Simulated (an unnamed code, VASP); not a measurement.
# One calculation of BaAuS, two programs

```
CELL_PARAMETERS angstrom
3.01519 4.69025 0.00000
3.01519 -4.69025 0.00000
0.00000 0.00000 -5.88339
ATOMIC_POSITIONS crystal
Ba 0.34133 0.65867 0.75000
Ba 0.65867 0.34133 0.25000
Au 0.00000 0.00000 0.00000
Au 0.00000 0.00000 0.50000
S 0.74312 0.25688 0.75000
S 0.25688 0.74312 0.25000
```

Alike in both runs: functional PBE; k mesh 4 × 4 × 3; no spin polarisation.

The unnamed code relaxed the structure, and its values are those at the end. VASP's run is a single point on that final structure, the one shown.

|  | VASP | unnamed code |
| --- | --- | --- |
| version | VASP 6.6.1 | unnamed code |
| potentials or method | VASP PAW PBE potentials, release 64 (Ba_sv, Au, S), cutoff 500 eV | PAW plane waves |
| occupations | fermi-dirac, width 0.1 eV | fermi-dirac |
| valence electrons in the cell | 54 | 70 |

```csv
,VASP,unnamed code,unnamed code less VASP
gap on the k mesh at the Fermi level (eV),none,none,-
pressure (GPa),0.5,0.0,-0.54
rms of the force components (eV/Å),0.021,0.000,-0.0202
```

A gap of «none» marks a metal or a gap that the smearing closes. VASP's potentials hold 54 valence electrons a cell and the unnamed code's 70, so a difference there can come from the potentials and not from the codes.

Spin-orbit coupling is off throughout.

Run times:

|  | unnamed code | VASP |
| --- | --- | --- |
| wall time | 174 s | not given |
| run on | 1 thread | 1 core |
| processor | Arm Neoverse V1 | Intel Xeon 8259CL |
| launch command | `dft run input.yaml --threads 1 --pin off --max-ram 2560MiB --backend cpu --events-out ev --progress --plain --runs-dir out` | `mpirun -np 1 vasp_std > vasp.out` |

Each time is that of a single run on a shared host, so it is rough. The unnamed code's time covers its whole relaxation, of 17 steps. The unnamed code was a development build. These times show the scale of the cost.
